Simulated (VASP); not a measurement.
# InP (F-43m) in VASP: single point with LDA

Aim: the single point of InP with LDA.

Program: VASP 6.6.1. These are calculated values, not measurements. Logs are shortened: lines on timing, memory, paths and dates and some standing lists are left out, and cuts for length are marked.

## (1) The cell of the first run

Symmetry: F-43m, No. 216, cubic system. Conventional cell: a = 5.904 Å, b = 5.904 Å, c = 5.904 Å, α = 90.00°, β = 90.00°, γ = 90.00°. In (site symmetry -43m) has 4 P at 2.56 Å within 3.4 Å. Within 3.4 Å of P (site symmetry -43m) lie 4 In at 2.56 Å.

## (2) Single point, LDA

INCAR

```
SYSTEM = InP
PREC = Accurate ; ENCUT = 500
EDIFF = 1E-6 ; ISMEAR = 0
SIGMA = 0.01 ; LREAL = .False.
LASPH = .True. ; NELM = 120
ALGO = Normal ; ISIF = 2
LWAVE = .False. ; LCHARG = .False.
NBANDS = 16 ; GGA_COMPAT = .False.
```

KPOINTS

```
regular mesh
0
Gamma
  7 7 7
  0 0 0
```

POSCAR

```
InP
1.0
    0.0000000000      2.9519760000      2.9519760000
    2.9519760000      0.0000000000      2.9519760000
    2.9519760000      2.9519760000      0.0000000000
In P
1 1
Direct
    0.0000000000      0.0000000000      0.0000000000
    0.2500000000      0.2500000000      0.2500000000
```

Potentials or basis: VASP PAW LDA potentials, release 64 (In_d, P).

On the command line:

```bash
$ cat potpaw_LDA.64/In_d/POTCAR potpaw_LDA.64/P/POTCAR > POTCAR
$ mpirun -np 1 vasp_std > vasp.out
```

OUTCAR:

```text
SYSTEM = InP
   PREC = Accurate
   ENCUT = 500
   EDIFF = 1E-6
   ISMEAR = 0
   LREAL = .False.
   LASPH = .True.
   NELM = 120
   ISIF = 2

 ion  position               nearest neighbor table
   1  0.000  0.000  0.000-   2 2.56   2 2.56   2 2.56   2 2.56
   2  0.250  0.250  0.250-   1 2.56   1 2.56   1 2.56   1 2.56

  LATTYP: Found a face centered cubic cell.
 ALAT       =     5.9039520000

  Lattice vectors:

 A1 = (   0.0000000000,   2.9519760000,   2.9519760000)
 A2 = (   2.9519760000,   0.0000000000,   2.9519760000)
 A3 = (   2.9519760000,   2.9519760000,   0.0000000000)

Analysis of symmetry for initial positions (statically):
=====================================================================
 Subroutine PRICEL returns:
 Original cell was already a primitive cell.

 Routine SETGRP: Setting up the symmetry group for a
 face centered cubic supercell.

 Subroutine GETGRP returns: Found 24 space group operations
 (whereof 24 operations were pure point group operations)
 out of a pool of 48 trial point group operations.

The static configuration has the point symmetry T_d .

Analysis of symmetry for dynamics (positions and initial velocities):
=====================================================================
 Subroutine PRICEL returns:
 Original cell was already a primitive cell.

 Routine SETGRP: Setting up the symmetry group for a
 face centered cubic supercell.

 Subroutine GETGRP returns: Found 24 space group operations
 (whereof 24 operations were pure point group operations)
 out of a pool of 48 trial point group operations.

The dynamic configuration has the point symmetry T_d .

 Subroutine INISYM returns: Found 24 space group operations
 (whereof 24 operations are pure point group operations),
 and found     1 'primitive' translations

----------------------------------------------------------------------------------------

                                     Primitive cell

  volume of cell :      51.4480

  direct lattice vectors                    reciprocal lattice vectors
     0.000000000  2.951976000  2.951976000    -0.169378071  0.169378071  0.169378071
     2.951976000  0.000000000  2.951976000     0.169378071 -0.169378071  0.169378071
     2.951976000  2.951976000  0.000000000     0.169378071  0.169378071 -0.169378071

  length of vectors
     4.174724495  4.174724495  4.174724495     0.293371424  0.293371424  0.293371424

  position of ions in fractional coordinates (direct lattice)
     0.000000000  0.000000000  0.000000000
     0.250000000  0.250000000  0.250000000

  ion indices of the primitive-cell ions
   primitive index   ion index
                 1           1
                 2           2

----------------------------------------------------------------------------------------

 KPOINTS: regular mesh

Automatic generation of k-mesh.
 Grid dimensions read from file:
 generate k-points for:    7    7    7

 Generating k-lattice:

  Cartesian coordinates                     Fractional coordinates (reciprocal lattice)
    -0.024196867  0.024196867  0.024196867     0.142857143  0.000000000  0.000000000
     0.024196867 -0.024196867  0.024196867     0.000000000  0.142857143  0.000000000
     0.024196867  0.024196867 -0.024196867     0.000000000  0.000000000  0.142857143

  Length of vectors
     0.041910203  0.041910203  0.041910203

  Shift w.r.t. Gamma in fractional coordinates (k-lattice)
     0.000000000  0.000000000  0.000000000

 Subroutine IBZKPT returns following result:
 ===========================================

 Found     20 irreducible k-points:

 Following reciprocal coordinates:
            Coordinates               Weight
  0.000000  0.000000  0.000000      1.000000
  0.142857  0.000000  0.000000      8.000000
  0.285714  0.000000  0.000000      8.000000
  0.428571  0.000000  0.000000      8.000000
  0.142857  0.142857  0.000000      6.000000
  0.285714  0.142857  0.000000     24.000000
[... 12 lines left out ...]
 -0.428571  0.428571  0.142857     24.000000
 -0.285714  0.428571  0.142857     24.000000
   k-points           NKPTS =     20   k-points in BZ     NKDIM =     20   number of bands    NBANDS=     16
   number of dos      NEDOS =    301   number of ions     NIONS =      2
   total plane-waves  NPLWV =  27000
   dimension x,y,z NGX =    30 NGY =   30 NGZ =   30
   dimension x,y,z NGXF=    60 NGYF=   60 NGZF=   60
   ions per type =               1   1
   NGX,Y,Z   is equivalent  to a cutoff of  11.95, 11.95, 11.95 a.u.
   NGXF,Y,Z  is equivalent  to a cutoff of  23.89, 23.89, 23.89 a.u.
 SYSTEM =  InP
   PREC   = accura    normal or accurate (medium, high low for compatibility)
   ISTART =      0    job   : 0-new  1-cont  2-samecut
   ICHARG =      2    charge: 1-file 2-atom 10-const
   ISPIN  =      1    spin polarized calculation?
   LNONCOLLINEAR =      F non collinear calculations
   LSORBIT =      F    spin-orbit coupling
   LASPH  =      T    aspherical Exc in radial PAW
   ENCUT  =  500.0 eV  36.75 Ry    6.06 a.u.   7.61  7.61  7.61*2*pi/ulx,y,z
   NELM   =    120;   NELMIN=  2; NELMDL= -5     # of ELM steps
   EDIFF  = 0.1E-05   stopping-criterion for ELM
   LREAL  =      F    real-space projection
   EDIFFG = 0.1E-04   stopping-criterion for IOM
   NSW    =      0    number of steps for IOM
   IBRION =     -1    ionic relax: 0-MD 1-quasi-New 2-CG
   NFREE  =      0    steps in history (QN), initial steepest desc. (CG)
   ISIF   =      2    stress and relaxation
   ISYM   =      2    0-nonsym 1-usesym 2-fastsym
   POTIM  = 0.5000    time-step for ionic-motion
   TEBEG  =    0.0;   TEEND  =   0.0 temperature during run
   PSTRESS=    0.0 pullay stress
   NELECT =      18.0000    total number of electrons
   NUPDOWN=      -1.0000    fix difference up-down
   EMIN   =  10.00;   EMAX   =-10.00  energy-range for DOS
   EFERMI =   0.00;   METHOD = LEGACY
   ISMEAR =     0;   SIGMA  =   0.01  broadening in eV -4-tet -1-fermi 0-gaus
   EFERMI_NEDOS =   21; number of points for ismear=-14 and -15
   IALGO  =     38    algorithm
   IMIX   =      4    mixing-type and parameters
     AMIX     =   0.40;   BMIX     =  1.00
     AMIX_MAG =   1.60;   BMIX_MAG =  1.00
  volume/ion in A,a.u.               =      25.72       173.59
  Fermi-wavevector in a.u.,A,eV,Ry     =   1.153567  2.179926 18.105503  1.330717
  Thomas-Fermi vector in A             =   2.290210
   LORBIT       =      0    0 simple, 1 ext, 2 COOP (PROOUT), +10 PAW based schemes
   GGA     = CA    functional components
   LHFCALC =     F    Hartree Fock is set to
   AEXX    =    0.0000 exact exchange contribution
   IVDW    =     0    specifies the selected vdW correction
   LEPSILON=     F    determine dielectric tensor
   LRPA    =     F    only Hartree local field effects (RPA)
 non-spin polarized calculation
 Gauss-broadening in eV      SIGMA  =   0.01
  energy-cutoff  :      500.00
  volume of cell :       51.45
 maximum number of plane-waves:      1326
   NGX = 15   NGY = 15   NGZ = 15

 number of electron      17.9999997 magnetization

 Free energy of the ion-electron system (eV)
  ---------------------------------------------------
  ext. energy  EPLUGINS =         0.00000000
  ---------------------------------------------------
  free energy    TOTEN  =        -9.65294088 eV

  energy without entropy =       -9.65294088  energy(sigma->0) =       -9.65294088

 E-fermi :   4.8174     XC(G=0):  -9.5163

 val. band max:        4.7723933694   @ k =   0.0000   0.0000   0.0000
 cond. band min:       5.1627683438   @ k =   0.0000   0.0000   0.0000
 fundamental gap:      0.3903749743
 Fermi energy:         4.8174490402

 k-point     1 :       0.0000    0.0000    0.0000
  band No.  band energies     occupation
      1      -9.3730      2.00000
      2      -9.3730      2.00000
      3      -9.3730      2.00000
      4      -9.2289      2.00000
      5      -9.2289      2.00000
      6      -6.6249      2.00000
[... 8 lines left out ...]
     15      14.1849      0.00000
     16      14.1849      0.00000

 k-point     2 :       0.1429    0.0000    0.0000
  band No.  band energies     occupation
      1      -9.3950      2.00000
      2      -9.3641      2.00000
      3      -9.3641      2.00000
      4      -9.2287      2.00000
      5      -9.2287      2.00000
      6      -6.3991      2.00000
[... 8 lines left out ...]
     15      13.4169      0.00000
     16      13.8651      0.00000

 k-point     3 :       0.2857    0.0000    0.0000
  band No.  band energies     occupation
      1      -9.4416      2.00000
      2      -9.3471      2.00000
      3      -9.3471      2.00000
      4      -9.2250      2.00000
      5      -9.2250      2.00000
      6      -5.7847      2.00000
[... 8 lines left out ...]
     15      13.4251      0.00000
     16      13.4702      0.00000

 k-point     4 :       0.4286    0.0000    0.0000
  band No.  band energies     occupation
      1      -9.4768      2.00000
      2      -9.3375      2.00000
      3      -9.3375      2.00000
      4      -9.2177      2.00000
      5      -9.2177      2.00000
      6      -5.0795      2.00000
[... 8 lines left out ...]
     15      14.7883      0.00000
     16      14.7883      0.00000
[... 248 lines left out ...]
 k-point    18 :      -0.4286    0.2857    0.1429
  band No.  band energies     occupation
      1      -9.4961      2.00000
      2      -9.3255      2.00000
      3      -9.3037      2.00000
      4      -9.2400      2.00000
      5      -9.2154      2.00000
      6      -4.6667      2.00000
[... 8 lines left out ...]
     15      15.1116      0.00000
     16      16.2958      0.00000

 k-point    19 :      -0.4286    0.4286    0.1429
  band No.  band energies     occupation
      1      -9.5206      2.00000
      2      -9.3038      2.00000
      3      -9.2851      2.00000
      4      -9.2584      2.00000
      5      -9.2060      2.00000
      6      -4.4214      2.00000
[... 8 lines left out ...]
     15      15.8657      0.00000
     16      16.4853      0.00000

 k-point    20 :      -0.2857    0.4286    0.1429
  band No.  band energies     occupation
      1      -9.5106      2.00000
      2      -9.3169      2.00000
      3      -9.2860      2.00000
      4      -9.2481      2.00000
      5      -9.2147      2.00000
      6      -4.2950      2.00000
[... 8 lines left out ...]
     15      15.1720      0.00000
     16      17.0215      0.00000

------------------------ aborting loop because EDIFF is reached ----------------------------------------

  FORCE on cell =-STRESS in cart. coord.  units (eV):
  Direction    XX          YY          ZZ          XY          YZ          ZX
  --------------------------------------------------------------------------------------
  -------------------------------------------------------------------------------------
  Total       -0.8241911     -0.8241911     -0.8241911     -0.0000000      0.0000000     -0.0000000
  in kB      -25.6667012    -25.6667012    -25.6667012     -0.0000000      0.0000000     -0.0000000
  external PRESSURE =     -25.6667012 kB  Pullay stress =       0.0000000 kB

 VOLUME and BASIS-vectors are now :
 -----------------------------------------------------------------------------
  energy-cutoff  :      500.00
  volume of cell :       51.45
      direct lattice vectors                 reciprocal lattice vectors
     0.000000000  2.951976000  2.951976000    -0.169378071  0.169378071  0.169378071
     2.951976000  0.000000000  2.951976000     0.169378071 -0.169378071  0.169378071
     2.951976000  2.951976000  0.000000000     0.169378071  0.169378071 -0.169378071

 POSITION                                       TOTAL-FORCE (eV/Angst)
 -----------------------------------------------------------------------------------
      0.00000      0.00000      0.00000        -0.000000     -0.000000     -0.000000
      1.47599      1.47599      1.47599         0.000000      0.000000      0.000000
 -----------------------------------------------------------------------------------
    total drift:                                0.000000      0.000000     -0.000000

  FREE ENERGIE OF THE ION-ELECTRON SYSTEM (eV)
  ---------------------------------------------------
  free  energy   TOTEN  =        -9.6529408768 eV

  energy  without entropy=       -9.6529408768  energy(sigma->0) =       -9.65294088
```

Wall time 18 s (1 thread of Intel Xeon 8481C, shared host); peak memory 0.15 GiB.

Results:

```yaml
Free_energy: -9.6529 eV
Pressure: -2.6 GPa
Band_gap_on_the_k_mesh: 0.39 eV
```

Caveat: semilocal functionals underestimate gaps, and a narrow one can read as zero; spin-orbit coupling is left out, which moves the levels of the heavy elements.
